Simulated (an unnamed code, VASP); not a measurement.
# One calculation of WC, two programs

```
W C
1.0
     2.88207    0.00000    0.00000
    -1.44104    2.49595    0.00000
     0.00000    0.00000    2.82387
W C
1 1
Cartesian
  0.0000 0.0000 0.0000
  1.4410 0.8320 1.4119
```

Alike in both runs: task relaxation of cell and atoms; functional LDA; k mesh 24 × 24 × 20; occupations gaussian, width 0.1 eV; no spin polarisation.

```csv
,VASP,unnamed code
version,VASP 6.6.1,unnamed code
potentials or method,"VASP PAW LDA potentials, release 64 (W_sv, C), cutoff 600 eV","scalar-relativistic, plane waves, PAW"
valence electrons in the cell,18,18
```

The unnamed code gave:

| Quantity | Value |
| --- | --- |
| gap on the k mesh at the Fermi level, each at its own relaxed structure (eV) | none |
| relaxed volume (Å³/atom) | 10.13 |
| relaxed cell length with the largest relative difference (Å) | 2.812 |

Task: What did VASP give for the same quantities?

Result: gap on the k mesh at the Fermi level, each at its own relaxed structure (eV): none; relaxed volume (Å³/atom): 10.19; relaxed cell length with the largest relative difference (Å): 2.818.

LDA's correlation is that of Perdew and Zunger in VASP and of Perdew and Wang (1992) in the unnamed code. A gap of «none» marks a metal or a gap that the smearing closes.

Neither program's run includes spin-orbit coupling.

Cost of the runs:

- unnamed code: 25 s of wall time on 4 threads of an Intel Xeon Platinum 8259CL (Skylake/Cascade Lake), started by `dft run input.yaml --threads 4 --pin off --max-ram 10240MiB --backend cpu --events-out ev --progress --plain --runs-dir out`.

Each run was timed once on a shared host, so it is rough. The unnamed code's time covers its whole relaxation, of 5 steps. The unnamed code was a development build.
